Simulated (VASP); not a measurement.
# ScAl (Amm2) in VASP: relaxation of the atoms with PBEsol

Aim: the relaxation of the atoms of ScAl with PBEsol.

Everything below comes from runs of VASP 6.6.1. Logs are shortened: lines on timing, memory, paths and dates and some standing lists are left out, and cuts for length are marked.

## Step 1: The cell of the first run

The structure is orthorhombic, space group Amm2 (No. 38). The conventional cell has a = 3.370 Å, b = 4.766 Å, c = 4.766 Å, α = 90.00°, β = 90.00°, γ = 90.00°. Within 3.8 Å of Sc (site symmetry mm2) lie 8 Al at 2.88 to 2.95 Å and 6 Sc at 3.37 Å. Al (site symmetry mm2) has 8 Sc at 2.88 to 2.95 Å and 6 Al at 3.37 Å within 3.8 Å.

## Step 2: Relaxation of the atoms, PBEsol

INCAR reads:

```
SYSTEM = ScAl
  ALGO = Normal
  EDIFF = 1E-6
  EDIFFG = -0.01
  ENCUT = 520
  GGA = PS
  IBRION = 2
  ISIF = 2
  ISMEAR = 1
  LASPH = .TRUE.
  LCHARG = .FALSE.
  LREAL = .FALSE.
  LWAVE = .FALSE.
  NELM = 60
  NSW = 80
  PREC = Accurate
  SIGMA = 0.1
```

KPOINTS reads:

```
k-points
0
G
  4 4 4
  0 0 0
```

POSCAR reads:

```
ScAl
1.0
    3.3703489700      0.0000000000      0.0000000000
    0.0000000000      3.3703489700      0.0000000000
    0.0000000000      0.0000000000      3.3703489700
Sc Al
1 1
Direct
    0.5000000015      0.5000000015      0.5000000015
    0.0089010000      0.0089010000      0.0000000000
```

Potentials or basis: VASP PAW PBE potentials, release 64 (Sc_sv, Al).

On the command line:

```console
cat potpaw_PBE.64/Sc_sv/POTCAR potpaw_PBE.64/Al/POTCAR > POTCAR
mpirun -np 1 vasp_std > vasp.out
```

OUTCAR:

```text
SYSTEM = ScAl
   EDIFF = 1E-6
   EDIFFG = -0.01
   ENCUT = 520
   GGA = PS
   IBRION = 2
   ISIF = 2
   ISMEAR = 1
   LASPH = .TRUE.
   LREAL = .FALSE.
   NELM = 60
   NSW = 80
   PREC = Accurate

 ion  position               nearest neighbor table
   1  0.500  0.500  0.500-   2 2.88   2 2.88   2 2.92   2 2.92   2 2.92   2 2.92   2 2.95   2 2.95

   2  0.009  0.009  0.000-   1 2.88   1 2.88   1 2.92   1 2.92   1 2.92   1 2.92   1 2.95   1 2.95

  LATTYP: Found a simple cubic cell.
 ALAT       =     3.3703489700

  Lattice vectors:

 A1 = (   3.3703489700,   0.0000000000,   0.0000000000)
 A2 = (   0.0000000000,   3.3703489700,   0.0000000000)
 A3 = (   0.0000000000,   0.0000000000,   3.3703489700)

Analysis of symmetry for initial positions (statically):
=====================================================================
 Subroutine PRICEL returns:
 Original cell was already a primitive cell.

 Routine SETGRP: Setting up the symmetry group for a
 simple cubic supercell.

 Subroutine GETGRP returns: Found  4 space group operations
 (whereof  4 operations were pure point group operations)
 out of a pool of 48 trial point group operations.

The static configuration has the point symmetry C_2v.

Analysis of symmetry for dynamics (positions and initial velocities):
=====================================================================
 Subroutine PRICEL returns:
 Original cell was already a primitive cell.

 Routine SETGRP: Setting up the symmetry group for a
 simple cubic supercell.

 Subroutine GETGRP returns: Found  4 space group operations
 (whereof  4 operations were pure point group operations)
 out of a pool of 48 trial point group operations.

The dynamic configuration has the point symmetry C_2v.

 Subroutine INISYM returns: Found  4 space group operations
 (whereof  4 operations are pure point group operations),
 and found     1 'primitive' translations

----------------------------------------------------------------------------------------

                                     Primitive cell

  volume of cell :      38.2846

  direct lattice vectors                    reciprocal lattice vectors
     3.370348970  0.000000000  0.000000000     0.296705181  0.000000000  0.000000000
     0.000000000  3.370348970  0.000000000     0.000000000  0.296705181  0.000000000
     0.000000000  0.000000000  3.370348970     0.000000000  0.000000000  0.296705181

  length of vectors
     3.370348970  3.370348970  3.370348970     0.296705181  0.296705181  0.296705181

  position of ions in fractional coordinates (direct lattice)
     0.500000001  0.500000001  0.500000001
     0.008901000  0.008901000  0.000000000

  ion indices of the primitive-cell ions
   primitive index   ion index
                 1           1
                 2           2

----------------------------------------------------------------------------------------

 KPOINTS: k-points

Automatic generation of k-mesh.
 Grid dimensions read from file:
 generate k-points for:    4    4    4

 Generating k-lattice:

  Cartesian coordinates                     Fractional coordinates (reciprocal lattice)
     0.074176295  0.000000000  0.000000000     0.250000000  0.000000000  0.000000000
     0.000000000  0.074176295  0.000000000     0.000000000  0.250000000  0.000000000
     0.000000000  0.000000000  0.074176295     0.000000000  0.000000000  0.250000000

  Length of vectors
     0.074176295  0.074176295  0.074176295

  Shift w.r.t. Gamma in fractional coordinates (k-lattice)
     0.000000000  0.000000000  0.000000000

 Subroutine IBZKPT returns following result:
 ===========================================

 Found     21 irreducible k-points:

 Following reciprocal coordinates:
            Coordinates               Weight
  0.000000  0.000000  0.000000      1.000000
  0.250000  0.000000  0.000000      4.000000
  0.000000  0.000000  0.250000      2.000000
  0.500000  0.000000  0.000000      2.000000
  0.000000  0.000000  0.500000      1.000000
  0.250000  0.250000  0.000000      2.000000
[... 13 lines left out ...]
  0.250000  0.500000  0.500000      4.000000
  0.500000  0.500000  0.500000      1.000000
   k-points           NKPTS =     21   k-points in BZ     NKDIM =     21   number of bands    NBANDS=     11
   number of dos      NEDOS =    301   number of ions     NIONS =      2
   total plane-waves  NPLWV =  21952
   dimension x,y,z NGX =    28 NGY =   28 NGZ =   28
   dimension x,y,z NGXF=    56 NGYF=   56 NGZF=   56
   ions per type =               1   1
   NGX,Y,Z   is equivalent  to a cutoff of  13.81, 13.81, 13.81 a.u.
   NGXF,Y,Z  is equivalent  to a cutoff of  27.62, 27.62, 27.62 a.u.
 SYSTEM =  ScAl
   PREC   = accura    normal or accurate (medium, high low for compatibility)
   ISTART =      0    job   : 0-new  1-cont  2-samecut
   ICHARG =      2    charge: 1-file 2-atom 10-const
   ISPIN  =      1    spin polarized calculation?
   LNONCOLLINEAR =      F non collinear calculations
   LSORBIT =      F    spin-orbit coupling
   LASPH  =      T    aspherical Exc in radial PAW
   ENCUT  =  520.0 eV  38.22 Ry    6.18 a.u.   6.27  6.27  6.27*2*pi/ulx,y,z
   NELM   =     60;   NELMIN=  2; NELMDL= -5     # of ELM steps
   EDIFF  = 0.1E-05   stopping-criterion for ELM
   LREAL  =      F    real-space projection
   EDIFFG = -.1E-01   stopping-criterion for IOM
   NSW    =     80    number of steps for IOM
   IBRION =      2    ionic relax: 0-MD 1-quasi-New 2-CG
   NFREE  =      1    steps in history (QN), initial steepest desc. (CG)
   ISIF   =      2    stress and relaxation
   ISYM   =      2    0-nonsym 1-usesym 2-fastsym
   POTIM  = 0.5000    time-step for ionic-motion
   TEBEG  =    0.0;   TEEND  =   0.0 temperature during run
   PSTRESS=    0.0 pullay stress
   NELECT =      14.0000    total number of electrons
   NUPDOWN=      -1.0000    fix difference up-down
   EMIN   =  10.00;   EMAX   =-10.00  energy-range for DOS
   EFERMI =   0.00;   METHOD = LEGACY
   ISMEAR =     1;   SIGMA  =   0.10  broadening in eV -4-tet -1-fermi 0-gaus
   EFERMI_NEDOS =   21; number of points for ismear=-14 and -15
   IALGO  =     38    algorithm
   IMIX   =      4    mixing-type and parameters
     AMIX     =   0.40;   BMIX     =  1.00
     AMIX_MAG =   1.60;   BMIX_MAG =  1.00
  volume/ion in A,a.u.               =      19.14       129.18
  Fermi-wavevector in a.u.,A,eV,Ry     =   1.170692  2.212287 18.647052  1.370520
  Thomas-Fermi vector in A             =   2.307147
   LORBIT       =      0    0 simple, 1 ext, 2 COOP (PROOUT), +10 PAW based schemes
   GGA     = PS    functional components
   LHFCALC =     F    Hartree Fock is set to
   AEXX    =    0.0000 exact exchange contribution
   IVDW    =     0    specifies the selected vdW correction
   LEPSILON=     F    determine dielectric tensor
   LRPA    =     F    only Hartree local field effects (RPA)
 conjugate gradient relaxation of ions
 non-spin polarized calculation
 Methfessel and Paxton  Order N= 1 SIGMA  =   0.10
  energy-cutoff  :      520.00
  volume of cell :       38.28
 maximum number of plane-waves:      1064
 NGX is ok and might be reduce to    28
   NGX = 13   NGY = 13   NGZ = 13

--------------------------------------- Ionic step        1  -------------------------------------------

 number of electron      14.0000002 magnetization

 Free energy of the ion-electron system (eV)
  ---------------------------------------------------
  ext. energy  EPLUGINS =         0.00000000
  ---------------------------------------------------
  free energy    TOTEN  =       -11.64147232 eV

  energy without entropy =      -11.64026439  energy(sigma->0) =      -11.64106967

------------------------ aborting loop because EDIFF is reached ----------------------------------------

  FORCE on cell =-STRESS in cart. coord.  units (eV):
  Direction    XX          YY          ZZ          XY          YZ          ZX
  --------------------------------------------------------------------------------------
  -------------------------------------------------------------------------------------
  Total       -0.2773468     -0.2773468     -0.2747221      0.0123982      0.0000000      0.0000000
  in kB      -11.6067102    -11.6067102    -11.4968694      0.5188532      0.0000000      0.0000000
  external PRESSURE =     -11.5700966 kB  Pullay stress =       0.0000000 kB

 VOLUME and BASIS-vectors are now :
 -----------------------------------------------------------------------------
  energy-cutoff  :      520.00
  volume of cell :       38.28
      direct lattice vectors                 reciprocal lattice vectors
     3.370348970  0.000000000  0.000000000     0.296705181  0.000000000  0.000000000
     0.000000000  3.370348970  0.000000000     0.000000000  0.296705181  0.000000000
     0.000000000  0.000000000  3.370348970     0.000000000  0.000000000  0.296705181
[... 37 lines left out ...]
 POSITION                                       TOTAL-FORCE (eV/Angst)
 -----------------------------------------------------------------------------------
      1.69250      1.69250      1.68517         0.077623      0.077623      0.000000
      0.02267      0.02267      0.00000        -0.077623     -0.077623      0.000000
 -----------------------------------------------------------------------------------
    total drift:                                0.000141      0.000141     -0.000005

  FREE ENERGIE OF THE ION-ELECTRON SYSTEM (eV)
  ---------------------------------------------------
  free  energy   TOTEN  =       -11.6448336849 eV

  energy  without entropy=      -11.6436284735  energy(sigma->0) =      -11.64443195

--------------------------------------- Ionic step        3  -------------------------------------------

 number of electron      14.0000000 magnetization

 Free energy of the ion-electron system (eV)
  ---------------------------------------------------
  ext. energy  EPLUGINS =         0.00000000
  ---------------------------------------------------
  free energy    TOTEN  =       -11.64602365 eV

  energy without entropy =      -11.64481926  energy(sigma->0) =      -11.64562218

 E-fermi :   5.6973     XC(G=0): -10.4068

 val. band max:        5.6545216570   @ k =   0.0000   0.0000   0.2500
 cond. band min:       6.0510591181   @ k =  -0.2500   0.2500   0.2500
 fundamental gap:      0.3965374611
 Fermi energy:         5.6972600219

 k-point     1 :       0.0000    0.0000    0.0000
  band No.  band energies     occupation
      1     -43.3655      2.00000
      2     -22.0366      2.00000
      3     -22.0366      2.00000
      4     -22.0366      2.00000
      5      -2.4693      2.00000
      6       5.2502      2.00000
      7       5.2502      2.00000
      8       8.5969      0.00000
      9       8.5969      0.00000
     10       8.5969      0.00000
     11       9.7324      0.00000

 k-point     2 :       0.2500    0.0000    0.0000
  band No.  band energies     occupation
      1     -43.3580      2.00000
      2     -22.1276      2.00000
      3     -22.0285      2.00000
      4     -22.0285      2.00000
      5      -1.5973      2.00000
      6       4.0494      2.00000
      7       5.6545      1.65532
      8       7.3378     -0.00000
      9       7.3378     -0.00000
     10       8.7074      0.00000
     11       8.9247      0.00000
[... 286 lines left out ...]
 POSITION                                       TOTAL-FORCE (eV/Angst)
 -----------------------------------------------------------------------------------
      1.70016      1.70016      1.68517         0.000158      0.000158      0.000000
      0.01501      0.01501      0.00000        -0.000158     -0.000158      0.000000
 -----------------------------------------------------------------------------------
    total drift:                                0.000152      0.000152     -0.000005

  FREE ENERGIE OF THE ION-ELECTRON SYSTEM (eV)
  ---------------------------------------------------
  free  energy   TOTEN  =       -11.6460236456 eV

  energy  without entropy=      -11.6448192607  energy(sigma->0) =      -11.64562218

 reached required accuracy - stopping structural energy minimisation
```

Run time: 29 s. Hardware: 1 thread of AMD EPYC 7R43 (Zen 3), shared host; peak memory 0.11 GiB.

Results:

```yaml
Free_energy: -11.6460 eV
Energy_gained_by_relaxing: 2.3 meV/atom
Ionic_steps: 3
Pressure_after_relaxing: -1.2 GPa
Band_gap_on_the_k_mesh: zero (bands 7 and 8 overlap by 1.08 eV)
```

The path:
| step | energy change (eV) | largest force (eV/Å) | pressure (GPa) |
| --- | --- | --- | --- |
| 1 | 0.0000 | 0.2148 | -1.16 |
| 2 | -0.0034 | 0.1098 | -1.19 |
| 3 | -0.0046 | 0.0002 | -1.21 |

Final structure:
```cif
data_structure
_symmetry_space_group_name_H-M 'P 1'
_symmetry_Int_Tables_number 1
_cell_length_a 3.3703
_cell_length_b 3.3703
_cell_length_c 3.3703
_cell_angle_alpha 90.000
_cell_angle_beta 90.000
_cell_angle_gamma 90.000
_cell_volume 38.28
loop_
_atom_site_label
_atom_site_type_symbol
_atom_site_fract_x
_atom_site_fract_y
_atom_site_fract_z
_atom_site_occupancy
Sc1 Sc 0.50445 0.50445 0.50000 1
Al1 Al 0.00445 0.00445 0.00000 1
```

Caveat: the k points lie up to 0.47 Å⁻¹ apart, too coarse for converged energies and pressures of a metal; the PAW data sets were made with another functional, which shifts forces and pressure a little.
